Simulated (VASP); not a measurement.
CsH:

```xyz
2
Lattice="0.0000 3.4952 3.4952 3.4952 0.0000 3.4952 3.4952 3.4952 0.0000" Properties=species:S:1:pos:R:3 pbc="T T T"
Cs    0.0000    0.0000    0.0000
H     1.7476    1.7476    1.7476
```

Base run:

| Quantity | Value |
| --- | --- |
| Program | VASP 6.6.1 |
| Functional | PBE |
| Potentials or basis | VASP PAW PBE potentials, release 64 (Cs_sv, H) |
| Cutoff | 500 eV |
| k mesh | 6 × 6 × 6 |
| Occupations | gaussian, width 0.01 eV |
| Spin | no spin polarisation |

Its results: band gap on the k mesh 2.88 eV (least direct gap 2.91 eV); pressure 0.0 GPa.

**Question.** The run is repeated on the same cell with these changes: functional from PBE to r2SCAN; cutoff from 500 eV to 550 eV. What comes out?

**Answer.** Band gap on the k mesh 3.15 eV (least direct gap 3.18 eV); pressure 0.0 GPa.

Caveats: the structure was generated, so it needn't be the stable form of CsH; spin-orbit coupling is left out, which moves the levels of the heavy elements; the PAW data sets were made with another functional, which shifts forces and pressure a little (at least some runs).

A k mesh can miss the band edges.

Wall time of the runs with 2 atoms in the input: PBE single point, 18 s; r2SCAN single point, 95 s. They ran on one MPI rank of Intel Xeon 8481C. Launch command: `mpirun -np 1 vasp_std > vasp.out`. The times give a sense of scale, and aren't a controlled comparison. The hosts were shared, so the times are rough.
